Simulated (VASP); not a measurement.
# TlCl (Pm-3m) in VASP: further runs

TlCl is run at these levels: PBEsol; tasks: single point.

Everything below comes from runs of VASP 6.6.1. Logs are shortened: lines on timing, memory, paths and dates and some standing lists are left out, and cuts for length are marked.

### 1 The cell of the first run

The structure is cubic, space group Pm-3m (No. 221). Conventional cell: a = 3.756 Å, b = 3.756 Å, c = 3.756 Å, α = 90.00°, β = 90.00°, γ = 90.00°. Within 4.3 Å of Tl (site symmetry m-3m) lie 8 Cl at 3.25 Å and 6 Tl at 3.76 Å. Within 4.3 Å of Cl (site symmetry m-3m) lie 8 Tl at 3.25 Å and 6 Cl at 3.76 Å.

### 2 Single point, PBEsol (volume scaled by 0.94)

INCAR reads:

```
SYSTEM = TlCl
PREC = Accurate
ENCUT = 500
EDIFF = 1E-6
ISMEAR = -1
SIGMA = 0.05
LREAL = .FALSE.
LASPH = .TRUE.
NELM = 120
ALGO = Normal
ISIF = 2
LWAVE = .FALSE.
LCHARG = .FALSE.
GGA = PS
NBANDS = 17
GGA_COMPAT = .FALSE.
```

KPOINTS reads:

```
regular mesh
0
G
  7 7 7
  0 0 0
```

POSCAR reads:

```
TlCl
1.0
    3.7557331408      0.0000000000      0.0000000000
    0.0000000000      3.7557331408      0.0000000000
    0.0000000000      0.0000000000      3.7557331408
Tl Cl
1 1
Direct
    0.0000000000      0.0000000000      0.0000000000
    0.5000000000      0.5000000000      0.5000000000
```

Potentials or basis: VASP PAW PBE potentials, release 64 (Tl_d, Cl).

Launch:

```
cat potpaw_PBE.64/Tl_d/POTCAR potpaw_PBE.64/Cl/POTCAR > POTCAR
mpirun -np 1 vasp_std > vasp.out
```

OUTCAR:

```text
SYSTEM = TlCl
   PREC = Accurate
   ENCUT = 500
   EDIFF = 1E-6
   ISMEAR = -1
   LREAL = .FALSE.
   LASPH = .TRUE.
   NELM = 120
   ISIF = 2
   GGA = PS

 ion  position               nearest neighbor table
   1  0.000  0.000  0.000-   2 3.25   2 3.25   2 3.25   2 3.25   2 3.25   2 3.25   2 3.25   2 3.25

   2  0.500  0.500  0.500-   1 3.25   1 3.25   1 3.25   1 3.25   1 3.25   1 3.25   1 3.25   1 3.25

  LATTYP: Found a simple cubic cell.
 ALAT       =     3.7557331408

  Lattice vectors:

 A1 = (   3.7557331408,   0.0000000000,   0.0000000000)
 A2 = (   0.0000000000,   3.7557331408,   0.0000000000)
 A3 = (   0.0000000000,   0.0000000000,   3.7557331408)

Analysis of symmetry for initial positions (statically):
=====================================================================
 Subroutine PRICEL returns:
 Original cell was already a primitive cell.

 Routine SETGRP: Setting up the symmetry group for a
 simple cubic supercell.

 Subroutine GETGRP returns: Found 48 space group operations
 (whereof 48 operations were pure point group operations)
 out of a pool of 48 trial point group operations.

The static configuration has the point symmetry O_h .

Analysis of symmetry for dynamics (positions and initial velocities):
=====================================================================
 Subroutine PRICEL returns:
 Original cell was already a primitive cell.

 Routine SETGRP: Setting up the symmetry group for a
 simple cubic supercell.

 Subroutine GETGRP returns: Found 48 space group operations
 (whereof 48 operations were pure point group operations)
 out of a pool of 48 trial point group operations.

The dynamic configuration has the point symmetry O_h .

 Subroutine INISYM returns: Found 48 space group operations
 (whereof 48 operations are pure point group operations),
 and found     1 'primitive' translations

----------------------------------------------------------------------------------------

                                     Primitive cell

  volume of cell :      52.9766

  direct lattice vectors                    reciprocal lattice vectors
     3.755733141  0.000000000  0.000000000     0.266259599  0.000000000  0.000000000
     0.000000000  3.755733141  0.000000000     0.000000000  0.266259599  0.000000000
     0.000000000  0.000000000  3.755733141     0.000000000  0.000000000  0.266259599

  length of vectors
[... 75 lines left out ...]
   ENCUT  =  500.0 eV  36.75 Ry    6.06 a.u.   6.85  6.85  6.85*2*pi/ulx,y,z
   NELM   =    120;   NELMIN=  2; NELMDL= -5     # of ELM steps
   EDIFF  = 0.1E-05   stopping-criterion for ELM
   LREAL  =      F    real-space projection
   EDIFFG = 0.1E-04   stopping-criterion for IOM
   NSW    =      0    number of steps for IOM
   IBRION =     -1    ionic relax: 0-MD 1-quasi-New 2-CG
   NFREE  =      0    steps in history (QN), initial steepest desc. (CG)
   ISIF   =      2    stress and relaxation
   ISYM   =      2    0-nonsym 1-usesym 2-fastsym
   POTIM  = 0.5000    time-step for ionic-motion
   TEBEG  =    0.0;   TEEND  =   0.0 temperature during run
   PSTRESS=    0.0 pullay stress
   NELECT =      20.0000    total number of electrons
   NUPDOWN=      -1.0000    fix difference up-down
   EMIN   =  10.00;   EMAX   =-10.00  energy-range for DOS
   EFERMI =   0.00;   METHOD = LEGACY
   ISMEAR =    -1;   SIGMA  =   0.05  broadening in eV -4-tet -1-fermi 0-gaus
   EFERMI_NEDOS =   21; number of points for ismear=-14 and -15
   IALGO  =     38    algorithm
   IMIX   =      4    mixing-type and parameters
     AMIX     =   0.40;   BMIX     =  1.00
     AMIX_MAG =   1.60;   BMIX_MAG =  1.00
  volume/ion in A,a.u.               =      26.49       178.75
  Fermi-wavevector in a.u.,A,eV,Ry     =   1.183196  2.235917 19.047521  1.399953
  Thomas-Fermi vector in A             =   2.319435
   LORBIT       =      0    0 simple, 1 ext, 2 COOP (PROOUT), +10 PAW based schemes
   GGA     = PS    functional components
   LHFCALC =     F    Hartree Fock is set to
   AEXX    =    0.0000 exact exchange contribution
   IVDW    =     0    specifies the selected vdW correction
   LEPSILON=     F    determine dielectric tensor
   LRPA    =     F    only Hartree local field effects (RPA)
 non-spin polarized calculation
  energy-cutoff  :      500.00
  volume of cell :       52.98
 maximum number of plane-waves:      1361
 NGX is ok and might be reduce to    28
   NGX = 13   NGY = 13   NGZ = 13

 number of electron      20.0000009 magnetization

 Free energy of the ion-electron system (eV)
  ---------------------------------------------------
  ext. energy  EPLUGINS =         0.00000000
  ---------------------------------------------------
  free energy    TOTEN  =        -6.46892242 eV

  energy without entropy =       -6.46892242  energy(sigma->0) =       -6.46892242

 E-fermi :   4.2018     XC(G=0):  -9.6740

 val. band max:        3.1050279097   @ k =   0.4286   0.0000   0.0000
 cond. band min:       5.4434423484   @ k =   0.4286   0.0000   0.0000
 fundamental gap:      2.3384144387
 Fermi energy:         4.2017658820

 k-point     1 :       0.0000    0.0000    0.0000
  band No.  band energies     occupation
      1     -10.8522      2.00000
      2      -6.7276      2.00000
      3      -6.7276      2.00000
      4      -6.4312      2.00000
      5      -6.4312      2.00000
      6      -6.4312      2.00000
[... 377 lines left out ...]
      4      -6.6211      2.00000
      5      -6.3598      2.00000
      6      -6.3598      2.00000
[... 9 lines left out ...]
     16      15.9148      0.00000
     17      20.6413      0.00000

------------------------ aborting loop because EDIFF is reached ----------------------------------------

  FORCE on cell =-STRESS in cart. coord.  units (eV):
  Direction    XX          YY          ZZ          XY          YZ          ZX
  --------------------------------------------------------------------------------------
  -------------------------------------------------------------------------------------
  Total        0.0838274      0.0838274      0.0838274      0.0000000      0.0000000     -0.0000000
  in kB        2.5351998      2.5351998      2.5351998      0.0000000      0.0000000     -0.0000000
  external PRESSURE =       2.5351998 kB  Pullay stress =       0.0000000 kB

 VOLUME and BASIS-vectors are now :
 -----------------------------------------------------------------------------
  energy-cutoff  :      500.00
  volume of cell :       52.98
      direct lattice vectors                 reciprocal lattice vectors
     3.755733141  0.000000000  0.000000000     0.266259599  0.000000000  0.000000000
     0.000000000  3.755733141  0.000000000     0.000000000  0.266259599  0.000000000
     0.000000000  0.000000000  3.755733141     0.000000000  0.000000000  0.266259599

 POSITION                                       TOTAL-FORCE (eV/Angst)
 -----------------------------------------------------------------------------------
      0.00000      0.00000      0.00000         0.000000      0.000000      0.000000
      1.87787      1.87787      1.87787         0.000000      0.000000      0.000000
 -----------------------------------------------------------------------------------
    total drift:                               -0.000000      0.000000      0.000000

  FREE ENERGIE OF THE ION-ELECTRON SYSTEM (eV)
  ---------------------------------------------------
  free  energy   TOTEN  =        -6.4689224250 eV

  energy  without entropy=       -6.4689224250  energy(sigma->0) =       -6.46892242
```

stdout:

```text
POSCAR found type information on POSCAR TlCl
 POSCAR found :  2 types and       2 ions
 scaLAPACK will be used
 -----------------------------------------------------------------------------
|                                                                             |
|                                                                             |
|     You enforced a specific xc type in the INCAR file but a different       |
|     I HOPE YOU KNOW WHAT YOU ARE DOING!                                     |
|                                                                             |
 -----------------------------------------------------------------------------

 LDA part: xc-table for (Slater+PW92), standard interpolation
 POSCAR, INCAR and KPOINTS ok, starting setup
 FFT: planning ... GRIDC
 FFT: planning ... GRID_SOFT
 FFT: planning ... GRID
 WAVECAR not read
 entering main loop
```

Wall time 13 s (1 thread of AMD EPYC 7R13, shared host); peak memory 0.16 GiB.

Results:

- Free energy: -6.4689 eV
- Pressure: 0.3 GPa
- Band gap on the k mesh: 2.34 eV, direct

Caveat: the PAW data sets were made with another functional, which shifts forces and pressure a little; spin-orbit coupling is left out, which moves the levels of the heavy elements. A k mesh can miss the band edges.

### 3 Single point, PBEsol (volume scaled by 0.96)

INCAR reads:

```
SYSTEM = TlCl
PREC = Accurate
ENCUT = 500
EDIFF = 1E-6
ISMEAR = -1
SIGMA = 0.05
LREAL = .False.
LASPH = .True.
NELM = 120
ALGO = Normal
ISIF = 2
LWAVE = .False.
LCHARG = .False.
GGA = PS
NBANDS = 17
GGA_COMPAT = .False.
```

KPOINTS reads:

```
regular mesh
0
Gamma
  7 7 7
  0 0 0
```

POSCAR reads:

```
TlCl
1.0
    3.7821828372      0.0000000000      0.0000000000
    0.0000000000      3.7821828372      0.0000000000
    0.0000000000      0.0000000000      3.7821828372
Tl Cl
1 1
Direct
    0.0000000000      0.0000000000      0.0000000000
    0.5000000000      0.5000000000      0.5000000000
```

Potentials or basis: VASP PAW PBE potentials, release 64 (Tl_d, Cl).

Launch:

```
cat potpaw_PBE.64/Tl_d/POTCAR potpaw_PBE.64/Cl/POTCAR > POTCAR
mpirun -np 1 vasp_std > vasp.out
```

Wall time 11 s (1 thread of AMD EPYC 7R13, shared host); peak memory 0.16 GiB.

Results (log left out):

| Property | Result |
| --- | --- |
| Free energy | -6.4690 eV |
| Pressure | -0.4 GPa |
| Band gap on the k mesh | 2.37 eV, direct |

Levels at points of the mesh, in eV from the valence-band top:
| k point | band 8 | band 9 | band 10 | band 11 | band 12 | band 13 |
| --- | --- | --- | --- | --- | --- | --- |
| (0.00, 0.00, 0.00) | -1.53 | -1.53 | -1.53 | 7.77 | 7.77 | 8.11 |

Caveat: the PAW data sets were made with another functional, which shifts forces and pressure a little; spin-orbit coupling is left out, which moves the levels of the heavy elements. A k mesh can miss the band edges.
